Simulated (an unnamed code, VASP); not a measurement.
Two plane-wave programs on ZnO

```xyz
2
Lattice="1.5079 0.8706 2.4621 -1.5079 0.8706 2.4621 0.0000 -1.7412 2.4621" Properties=species:S:1:pos:R:3 pbc="T T T"
Zn    0.0000    0.0000    0.0000
O     0.0000    0.0000    3.6932
```

Alike in both runs: functional PBEsol; k mesh 12 × 12 × 12; occupations gaussian, width 0.02 eV; no spin polarisation.

The unnamed code relaxed the structure, and its values are those at the end. VASP's run is a single point on that final structure, the one shown.

|  | VASP | unnamed code |
| --- | --- | --- |
| version | VASP 6.6.1 | unnamed code |
| potentials or method | VASP PAW PBE potentials, release 64 (Zn, O) | scalar-relativistic, plane waves, PAW |
| plane-wave cutoff (eV) | 520 | 420 |
| valence electrons in the cell | 18 | 18 |

The unnamed code gave:

- gap on the k mesh at the Fermi level (eV): 0.88
- least direct gap on the mesh (eV): 2.30
- pressure (GPa): 0.0

**Question.** Estimate VASP's values.

**Answer.** gap on the k mesh at the Fermi level (eV): 0.84; least direct gap on the mesh (eV): 2.27; pressure (GPa): 1.2.

VASP's potentials were made for PBE, not for PBEsol.

Time and hardware:

- unnamed code: 7.5 s of wall time on 1 thread of an Intel Xeon Platinum 8488C (Sapphire Rapids), started by `dft run input.yaml --threads 1 --pin off --max-ram 2560MiB --backend cpu --events-out ev --progress --plain --runs-dir out`.

Each time is that of a single run on a host shared with other jobs, which can slow it. The unnamed code's time covers its whole relaxation, of 3 steps. The unnamed code was a development build. These times show the scale of the cost.
